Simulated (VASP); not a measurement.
Crystal: TiCo.

```
Ti Co
1.0
     2.98611    0.00000    0.00000
     0.00000    2.98611    0.00000
     0.00000    0.00000    2.98611
Ti Co
1 1
Cartesian
  0.0000 0.0000 0.0000
  1.4931 1.4931 1.4931
```

| Property | Result |
| --- | --- |
| Program | VASP 6.6.1 |
| Task | relaxation of cell and atoms |
| Functional | PBEsol |
| Potentials or basis | VASP PAW PBE potentials, release 64 (Ti_sv, Co) |
| Cutoff | 600 eV |
| k mesh | 14 × 14 × 14 |
| Occupations | fermi-dirac, width 0.05 eV |
| Spin | collinear spin, ferrimagnetic start |
| Starting moments | [-1.0, 2.0] μB |

At the start: pressure -8.2 GPa; volume 13.31 Å³/atom.

Q: Where does the relaxation end?

A: Over 3 steps the energy falls by 18.3 meV/atom and the volume is 12.64 Å³/atom (-5.0 %); space group Pm-3m (No. 221, to 0.1 Å) before and after; moment 0.57 μB per cell.

The path:
| step | energy change (eV) | largest force (eV/Å) | pressure (GPa) | volume (Å³) |
| --- | --- | --- | --- | --- |
| 1 | 0.0000 | 0.0000 | -8.22 | 26.63 |
| 2 | -0.0011 | 0.0000 | 9.94 | 24.08 |
| 3 | -0.0367 | 0.0000 | -0.03 | 25.29 |

Final structure:
```cif
data_structure
_symmetry_space_group_name_H-M 'P 1'
_symmetry_Int_Tables_number 1
_cell_length_a 2.9353
_cell_length_b 2.9353
_cell_length_c 2.9353
_cell_angle_alpha 90.000
_cell_angle_beta 90.000
_cell_angle_gamma 90.000
_cell_volume 25.29
loop_
_atom_site_label
_atom_site_type_symbol
_atom_site_fract_x
_atom_site_fract_y
_atom_site_fract_z
_atom_site_occupancy
Ti1 Ti 0.00000 0.00000 0.00000 1
Co1 Co 0.50000 0.50000 0.50000 1
```

Caveat: the PAW data sets were made with another functional, which shifts forces and pressure a little.

Cost: the PBEsol cell relaxation behind this (2 atoms in its input) took 11 min on one MPI rank of virtual AMD Turin. The command was `mpirun -np 1 vasp_std > vasp.out`. The host was shared with other jobs.
